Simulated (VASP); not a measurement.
# WAu4Se2 (an interface model) in VASP: single point with PBEsol+D4

Aim: the single point of WAu4Se2 (an interface model) with PBEsol+D4.

Program: VASP 6.6.1. These are calculated values, not measurements. Logs are shortened: lines on timing, memory, paths and dates and some standing lists are left out, and cuts for length are marked.

### 1 The cell of the first run

The cell holds layers of an interface, 21 atoms: a = 5.629 Å, b = 5.629 Å, c = 24.945 Å, α = 90.00°, β = 90.00°, γ = 120.00°.

### 2 Single point, PBEsol+D4

INCAR

```
SYSTEM = WAu4Se2
PREC = Accurate
ENCUT = 400
EDIFF = 1E-6
ISMEAR = 1
SIGMA = 0.1
LREAL = .False.
LASPH = .True.
NELM = 120
ALGO = Normal
ISIF = 2
LWAVE = .False.
LCHARG = .False.
LDIPOL = .True.
IDIPOL = 3
DIPOL = 0.5 0.5 0.498
GGA = PS
IVDW = 13
NBANDS = 121
GGA_COMPAT = .False.
NELMDL = -8
```

KPOINTS

```
Automatic mesh
0
Gamma
  6 6 1
  0 0 0
```

POSCAR

```
WAu4Se2
1.0
    0.0000000284      5.6290159447      0.0000000000
   -4.8748708206     -2.8145079477      0.0000000000
    0.0000000000      0.0000000000     24.9450862098
Au Se W
12 6 3
Direct
    0.0000000000      0.0000000000      0.2806163884
    0.0000000000      0.5000000000      0.2806163884
    0.5000000000      1.0000000000      0.2806163884
    0.5000000000      0.5000000000      0.2806163884
    0.3327491866      0.1669888558      0.3787077532
    0.3342396693      0.6672508134      0.3787077532
    0.8333333333      0.1666666667      0.3790226612
    0.8330111442      0.6657603307      0.3787077532
    0.6643669071      0.3310348908      0.4771907703
    0.6689651092      0.8333320162      0.4771907703
    0.1666679838      0.3356330929      0.4771907703
    0.1666666667      0.8333333333      0.4761870014
    0.5004765273      0.1671261481      0.5907618323
    0.1666496209      0.4995234727      0.5907618323
    0.8328738519      0.8333503791      0.5907618323
    0.5001580334      0.1668152886      0.7253448992
    0.1666572552      0.4998419666      0.7253448992
    0.8331847114      0.8333427448      0.7253448992
    0.8332901769      0.4999891986      0.6580785701
    0.5000108014      0.8333009784      0.6580785701
    0.1666990216      0.1667098231      0.6580785701
```

Potentials or basis: VASP PAW PBE potentials, release 64 (Au, Se, W_sv).

Command:

```
$ cat potpaw_PBE.64/Au/POTCAR potpaw_PBE.64/Se/POTCAR potpaw_PBE.64/W_sv/POTCAR > POTCAR
$ mpirun -np 1 vasp_std > vasp.out
```

OUTCAR:

```text
SYSTEM = WAu4Se2
   PREC = Accurate
   ENCUT = 400
   EDIFF = 1E-6
   ISMEAR = 1
   LREAL = .False.
   LASPH = .True.
   NELM = 120
   ISIF = 2
   GGA = PS
   IVDW = 13
   NELMDL = -8

 ion  position               nearest neighbor table
   1  0.000  0.000  0.281-   2 2.81   2 2.81   3 2.81   3 2.81   4 2.81   4 2.81   5 2.94   8 2.94
                             7 2.94
   2  0.000  0.500  0.281-   1 2.81   1 2.81   4 2.81   4 2.81   3 2.81   3 2.81   8 2.94   6 2.94
                             7 2.94
   3  0.500  0.000  0.281-   4 2.81   4 2.81   1 2.81   1 2.81   2 2.81   2 2.81   6 2.94   5 2.94
                             7 2.94
   4  0.500  0.500  0.281-   3 2.81   3 2.81   2 2.81   2 2.81   1 2.81   1 2.81   6 2.94   5 2.94
                             8 2.94
   5  0.333  0.167  0.379-   7 2.81   6 2.81   8 2.81   6 2.82   8 2.82   7 2.82  12 2.93   1 2.94
                             4 2.94   3 2.94   9 2.94  11 2.95
   6  0.334  0.667  0.379-   7 2.81   5 2.81   8 2.81   5 2.82   8 2.82   7 2.82  12 2.93   3 2.94
                             4 2.94   2 2.94  11 2.94  10 2.95
   7  0.833  0.167  0.379-   8 2.81   6 2.81   5 2.81   5 2.82   6 2.82   8 2.82   9 2.94  10 2.94
                            11 2.94   2 2.94   3 2.94   1 2.94
   8  0.833  0.666  0.379-   7 2.81   6 2.81   5 2.81   6 2.82   5 2.82   7 2.82  12 2.93   2 2.94
                             4 2.94   1 2.94  10 2.94   9 2.95
   9  0.664  0.331  0.477-  12 2.80  10 2.81  11 2.81  10 2.81  11 2.81  12 2.83   7 2.94   5 2.94
[... 5 lines left out ...]
  12  0.167  0.833  0.476-  11 2.80  10 2.80   9 2.80  11 2.83  10 2.83   9 2.83   6 2.93   5 2.93
                             8 2.93
  13  0.500  0.167  0.591-  19 2.52  21 2.52  20 2.52   9 2.98
  14  0.167  0.500  0.591-  21 2.52  20 2.52  19 2.52  11 2.98
  15  0.833  0.833  0.591-  20 2.52  19 2.52  21 2.52  10 2.98
  16  0.500  0.167  0.725-  19 2.52  21 2.52  20 2.52
  17  0.167  0.500  0.725-  21 2.52  20 2.52  19 2.52
  18  0.833  0.833  0.725-  20 2.52  19 2.52  21 2.52
  19  0.833  0.500  0.658-  13 2.52  16 2.52  18 2.52  17 2.52  15 2.52  14 2.52  20 3.25  21 3.25
                            21 3.25  20 3.25  21 3.25  20 3.25
  20  0.500  0.833  0.658-  15 2.52  18 2.52  17 2.52  16 2.52  14 2.52  13 2.52  19 3.25  21 3.25
                            19 3.25  21 3.25  21 3.25  19 3.25
  21  0.167  0.167  0.658-  14 2.52  17 2.52  16 2.52  18 2.52  13 2.52  15 2.52  20 3.25  19 3.25
                            19 3.25  20 3.25  20 3.25  19 3.25

  LATTYP: Found a hexagonal cell.
 ALAT       =     5.6290159447
 C/A-ratio  =     4.4315181294

  Lattice vectors:

 A1 = (   0.0000000284,   5.6290159447,   0.0000000000)
 A2 = (  -4.8748708206,  -2.8145079477,   0.0000000000)
 A3 = (   0.0000000000,   0.0000000000,  24.9450862098)

Analysis of symmetry for initial positions (statically):
=====================================================================
 Subroutine PRICEL returns:
 Original cell was already a primitive cell.

 Routine SETGRP: Setting up the symmetry group for a
 hexagonal supercell.

 Subroutine GETGRP returns: Found  3 space group operations
 (whereof  1 operations were pure point group operations)
 out of a pool of 24 trial point group operations.

The static configuration has the point symmetry C_1 .
 The point group associated with its full space group is C_3 .

Analysis of symmetry for dynamics (positions and initial velocities):
=====================================================================
 Subroutine PRICEL returns:
 Original cell was already a primitive cell.

 Routine SETGRP: Setting up the symmetry group for a
 hexagonal supercell.

 Subroutine GETGRP returns: Found  3 space group operations
 (whereof  1 operations were pure point group operations)
 out of a pool of 24 trial point group operations.

The dynamic configuration has the point symmetry C_1 .
 The point group associated with its full space group is C_3 .

 Subroutine INISYM returns: Found  3 space group operations
 (whereof  1 operations are pure point group operations),
 and found     1 'primitive' translations

----------------------------------------------------------------------------------------

                                     Primitive cell

  volume of cell :     684.5113

  direct lattice vectors                    reciprocal lattice vectors
     0.000000028  5.629015945  0.000000000    -0.102566820  0.177650945  0.000000000
    -4.874870821 -2.814507948  0.000000000    -0.205133641  0.000000001  0.000000000
     0.000000000  0.000000000 24.945086210     0.000000000  0.000000000  0.040088055

  length of vectors
[... 68 lines left out ...]
     0.000000000  0.000000000  0.000000000

 Subroutine IBZKPT returns following result:
 ===========================================

 Found      8 irreducible k-points:

 Following reciprocal coordinates:
            Coordinates               Weight
  0.000000  0.000000  0.000000      1.000000
  0.166667 -0.000000  0.000000      6.000000
  0.333333 -0.000000  0.000000      6.000000
  0.500000 -0.000000  0.000000      3.000000
  0.166667  0.166667  0.000000      6.000000
  0.333333  0.166667  0.000000      6.000000
 -0.333333  0.500000  0.000000      6.000000
  0.333333  0.333333  0.000000      2.000000
   k-points           NKPTS =      8   k-points in BZ     NKDIM =      8   number of bands    NBANDS=    121
   number of dos      NEDOS =    301   number of ions     NIONS =     21
   total plane-waves  NPLWV = 268800
   dimension x,y,z NGX =    40 NGY =   40 NGZ =  168
   dimension x,y,z NGXF=    80 NGYF=   80 NGZF=  336
   ions per type =              12   6   3
   NGX,Y,Z   is equivalent  to a cutoff of  11.81, 11.81, 11.20 a.u.
   NGXF,Y,Z  is equivalent  to a cutoff of  23.63, 23.63, 22.39 a.u.
 SYSTEM =  WAu4Se2
   PREC   = accura    normal or accurate (medium, high low for compatibility)
   ISTART =      0    job   : 0-new  1-cont  2-samecut
   ICHARG =      2    charge: 1-file 2-atom 10-const
   ISPIN  =      1    spin polarized calculation?
   LNONCOLLINEAR =      F non collinear calculations
   LSORBIT =      F    spin-orbit coupling
   LASPH  =      T    aspherical Exc in radial PAW
   ENCUT  =  400.0 eV  29.40 Ry    5.42 a.u.   9.18  9.18 40.68*2*pi/ulx,y,z
   NELM   =    120;   NELMIN=  2; NELMDL= -8     # of ELM steps
   EDIFF  = 0.1E-05   stopping-criterion for ELM
   LREAL  =      F    real-space projection
   EDIFFG = 0.1E-04   stopping-criterion for IOM
   NSW    =      0    number of steps for IOM
   IBRION =     -1    ionic relax: 0-MD 1-quasi-New 2-CG
   NFREE  =      0    steps in history (QN), initial steepest desc. (CG)
   ISIF   =      2    stress and relaxation
   ISYM   =      2    0-nonsym 1-usesym 2-fastsym
   POTIM  = 0.5000    time-step for ionic-motion
   TEBEG  =    0.0;   TEEND  =   0.0 temperature during run
   PSTRESS=    0.0 pullay stress
   NELECT =     210.0000    total number of electrons
   NUPDOWN=      -1.0000    fix difference up-down
   EMIN   =  10.00;   EMAX   =-10.00  energy-range for DOS
   EFERMI =   0.00;   METHOD = LEGACY
   ISMEAR =     1;   SIGMA  =   0.10  broadening in eV -4-tet -1-fermi 0-gaus
   EFERMI_NEDOS =   21; number of points for ismear=-14 and -15
   IALGO  =     38    algorithm
   IMIX   =      4    mixing-type and parameters
     AMIX     =   0.40;   BMIX     =  1.00
     AMIX_MAG =   1.60;   BMIX_MAG =  1.00
  volume/ion in A,a.u.               =      32.60       219.97
  Fermi-wavevector in a.u.,A,eV,Ry     =   1.104132  2.086507 16.586969  1.219108
  Thomas-Fermi vector in A             =   2.240600
   LORBIT       =      0    0 simple, 1 ext, 2 COOP (PROOUT), +10 PAW based schemes
   GGA     = PS    functional components
   LHFCALC =     F    Hartree Fock is set to
   AEXX    =    0.0000 exact exchange contribution
   IVDW    =    13    specifies the selected vdW correction
   LEPSILON=     F    determine dielectric tensor
   LRPA    =     F    only Hartree local field effects (RPA)
 non-spin polarized calculation
 Methfessel and Paxton  Order N= 1 SIGMA  =   0.10
  energy-cutoff  :      400.00
  volume of cell :      684.51
 maximum number of plane-waves:     12482
 NGX is ok and might be reduce to    40
   NGX = 19   NGY = 19   NGZ = 81

 dipolmoment           0.000000      0.000000      0.976360 electrons x Angstroem

 number of electron     209.9999991 magnetization

 dipolmoment           0.000000      0.000000     -0.143508 electrons x Angstroem

 Free energy of the ion-electron system (eV)
  ---------------------------------------------------
  ext. energy  EPLUGINS =         0.00000000
  ---------------------------------------------------
  free energy    TOTEN  =      -114.04146682 eV

  energy without entropy =     -114.03999463  energy(sigma->0) =     -114.04097609

 E-fermi :   2.1368     XC(G=0):  -7.2509

 val. band max:        2.1277806035   @ k =   0.5000  -0.0000   0.0000
 cond. band min:       2.1501225837   @ k =   0.5000  -0.0000   0.0000
 fundamental gap:      0.0223419802
 Fermi energy:         2.1368472258

 k-point     1 :       0.0000    0.0000    0.0000
  band No.  band energies     occupation
      1     -72.2197      2.00000
      2     -72.2056      2.00000
      3     -72.2056      2.00000
      4     -36.5277      2.00000
      5     -36.5277      2.00000
      6     -36.5141      2.00000
[... 949 lines left out ...]
    116       5.0556      0.00000
    117       5.0644      0.00000
 [bands above 117 left out]

------------------------ aborting loop because EDIFF is reached ----------------------------------------

 vacuum level on the upper side and lower side of the slab       (xc-potential included)        -0.757         0.149

  DFT-D4 for vdW energy calculation

  Edisp (eV):   -6.10058

  FORCE on cell =-STRESS in cart. coord.  units (eV):
  Direction    XX          YY          ZZ          XY          YZ          ZX
  --------------------------------------------------------------------------------------
  -------------------------------------------------------------------------------------
  Total      -7.40128    -7.40128     0.78507     0.00000     0.00000    -0.00000
  in kB     -17.32354   -17.32354     1.83755     0.00000     0.00000    -0.00000
  external pressure =      -10.94 kB  Pullay stress =        0.00 kB

 VOLUME and BASIS-vectors are now :
 -----------------------------------------------------------------------------
  energy-cutoff  :      400.00
  volume of cell :      684.51
      direct lattice vectors                 reciprocal lattice vectors
     0.000000028  5.629015945  0.000000000    -0.102566820  0.177650945  0.000000000
    -4.874870821 -2.814507948  0.000000000    -0.205133641  0.000000001  0.000000000
     0.000000000  0.000000000 24.945086210     0.000000000  0.000000000  0.040088055

 POSITION                                       TOTAL-FORCE (eV/Angst)
 -----------------------------------------------------------------------------------
      0.00000      0.00000      7.00000         0.002963     -0.001937      0.006759
     -2.43744     -1.40725      7.00000         0.000196      0.003534      0.006759
      0.00000      2.81451      7.00000        -0.003159     -0.001597      0.006759
     -2.43744      1.40725      7.00000         0.000000      0.000000     -0.022209
     -0.81405      1.40306      9.44690         0.001092     -0.000122     -0.005510
     -3.25276      0.00346      9.44690        -0.000652     -0.000885     -0.005510
[... 13 lines left out ...]
     -4.06223      0.46924     16.41583        -0.000817     -0.024199      0.022019
     -0.81269      0.46915     16.41583         0.021365      0.011391      0.022019
 -----------------------------------------------------------------------------------
    total drift:                               -0.000006      0.000000      0.000774

  FREE ENERGIE OF THE ION-ELECTRON SYSTEM (eV)
  ---------------------------------------------------
  free  energy   TOTEN  =      -120.1420442742 eV

  energy  without entropy=     -120.1405720813  energy(sigma->0) =     -120.14155354

 vacuum level on the upper side and lower side of the slab         6.586         7.510
```

Run time: 17 min. Hardware: 1 thread of Intel Xeon 6975P-C (Granite Rapids), shared host; peak memory 0.8 GiB.

What came out:

* Free energy: -120.1420 eV
* Largest force: 0.089 eV/Å
* Band gap on the k mesh: zero (bands 105 and 106 overlap by 0.60 eV)
* Dispersion energy per atom: -0.291 eV

Forces in eV/Å, atoms in the order of the input:
```
Au   0.003 -0.002  0.007
Au   0.000  0.004  0.007
Au  -0.003 -0.002  0.007
Au   0.000  0.000 -0.022
Au   0.001  0.000 -0.006
Au  -0.001 -0.001 -0.006
Au   0.000  0.000  0.000
Au   0.000  0.001 -0.006
Au  -0.005  0.003 -0.008
Au   0.000 -0.006 -0.008
Au   0.005  0.003 -0.008
Au   0.000  0.000  0.001
Se   0.001  0.000 -0.089
Se   0.000 -0.001 -0.089
Se   0.000  0.001 -0.089
Se   0.007 -0.004  0.080
Se  -0.007 -0.004  0.080
Se   0.000  0.008  0.080
W   -0.021  0.013  0.022
W   -0.001 -0.024  0.022
W    0.021  0.011  0.022
```

Levels at points of the mesh, in eV from the Fermi level:
```csv
k point,band 102,band 103,band 104,band 105,band 106,band 107
"(0.00, 0.00, 0.00)",-0.47,0.21,0.27,0.27,1.21,1.31
"(0.50, 0.00, 0.00)",-1.24,-1.22,-0.01,0.01,0.39,0.44
```

Caveat: the PAW data sets were made with another functional, which shifts forces and pressure a little; spin-orbit coupling is left out, which moves the levels of the heavy elements.
